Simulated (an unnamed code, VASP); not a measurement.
# Two plane-wave programs on NbC2

File INCAR:

```
SYSTEM = NbC2
  PREC = Accurate
  ENCUT = 520
  EDIFF = 1E-7
  ISMEAR = 0
  SIGMA = 0.1
  LREAL = .FALSE.
  LASPH = .TRUE.
  NELM = 80
  ALGO = Normal
  ISIF = 2
  LWAVE = .FALSE.
  LCHARG = .FALSE.
  GGA = PE
  NBANDS = 54
```

File KPOINTS:

```
regular mesh
0
G
  6 4 2
  0 0 0
```

POSCAR

```
NbC2
1.0
    3.2295998130      0.0000000000      0.0000000000
    1.5062913857      3.8373343978      0.0000000000
    0.2965866107      1.9859984145     10.3315422635
Nb C
4 8
Direct
    0.7762547011      0.4189159868      0.1457729631
    0.5282135466      0.0875233530      0.6340319299
    0.4717864534      0.9124766470      0.3659680701
    0.2237452989      0.5810840132      0.8542270369
    0.7958474659      0.3139197797      0.3654942945
    0.5301588260      0.9951404489      0.8284933019
    0.4217926429      0.1421689619      0.0387675260
    0.0515365692      0.6518267921      0.5119803171
    0.9484634308      0.3481732079      0.4880196829
    0.5782073571      0.8578310381      0.9612324740
    0.4698411740      0.0048595511      0.1715066981
    0.2041525341      0.6860802203      0.6345057055
```

Input for the unnamed code:

```yaml
crystal:
  lattice:
    - [3.229599813, 0.0, 0.0]
    - [1.5062913857, 3.8373343978, 0.0]
    - [0.2965866107, 1.9859984145, 10.3315422635]
  atoms:
    - { symbol: Nb, position: [0.7762547011, 0.4189159868, 0.1457729631] }
    - { symbol: Nb, position: [0.5282135466, 0.087523353, 0.6340319299] }
    - { symbol: Nb, position: [0.4717864534, 0.912476647, 0.3659680701] }
    - { symbol: Nb, position: [0.2237452989, 0.5810840132, 0.8542270369] }
    - { symbol: C, position: [0.7958474659, 0.3139197797, 0.3654942945] }
    - { symbol: C, position: [0.530158826, 0.9951404489, 0.8284933019] }
    - { symbol: C, position: [0.4217926429, 0.1421689619, 0.038767526] }
    - { symbol: C, position: [0.0515365692, 0.6518267921, 0.5119803171] }
    - { symbol: C, position: [0.9484634308, 0.3481732079, 0.4880196829] }
    - { symbol: C, position: [0.5782073571, 0.8578310381, 0.961232474] }
    - { symbol: C, position: [0.469841174, 0.0048595511, 0.1715066981] }
    - { symbol: C, position: [0.2041525341, 0.6860802203, 0.6345057055] }
basis:
  ecutwfc: 420
kpoints:
  mp_grid: { grid: [6, 4, 2] }
hamiltonian:
  xc: pbe
scf:
  occupations: { method: gaussian, width: 0.1 }
  lower_state_search: "off"
output:
  forces: true
  stress: true
  eigenvalues: true
```

Change from the starting cell: the structure that the rattled cell fell into.

Alike in both runs: task single point; functional PBE; k mesh 6 × 4 × 2; occupations gaussian, width 0.1 eV; no spin polarisation.

|  | VASP | unnamed code |
| --- | --- | --- |
| version | VASP 6.6.1 | unnamed code |
| potentials or method | VASP PAW PBE potentials, release 64 (Nb_sv, C) | scalar-relativistic, plane waves, PAW |
| plane-wave cutoff (eV) | 520 | 420 |
| valence electrons in the cell | 84 | 84 |

|  | VASP | unnamed code | unnamed code less VASP |
| --- | --- | --- | --- |
| gap on the k mesh at the Fermi level (eV) | none | none | - |
| pressure (GPa) | -0.2 | -0.1 | +0.12 |
| traceless stress, the component that is largest in VASP (GPa) | -0.88 | -0.86 | +0.021 |
| rms of the force components (eV/Å) | 0.061 | 0.048 | -0.0123 |

Atom by atom the forces differ by 0.032 eV/Å (rms over components). A gap of «none» marks a metal or a gap that the smearing closes.

The k mesh is coarse, so the values compare programs but aren't converged.

Run times:

- unnamed code: 4.2 s of wall time on 1 thread of an AMD EPYC 9R45 (Zen 5), started by `dft run input.yaml --threads 1 --pin off --max-ram 2560MiB --backend cpu --events-out ev --progress --plain --runs-dir out`.

Each time is that of a single run on a shared host, so it is rough. A run may also have computed things that aren't shown. The unnamed code was a development build.
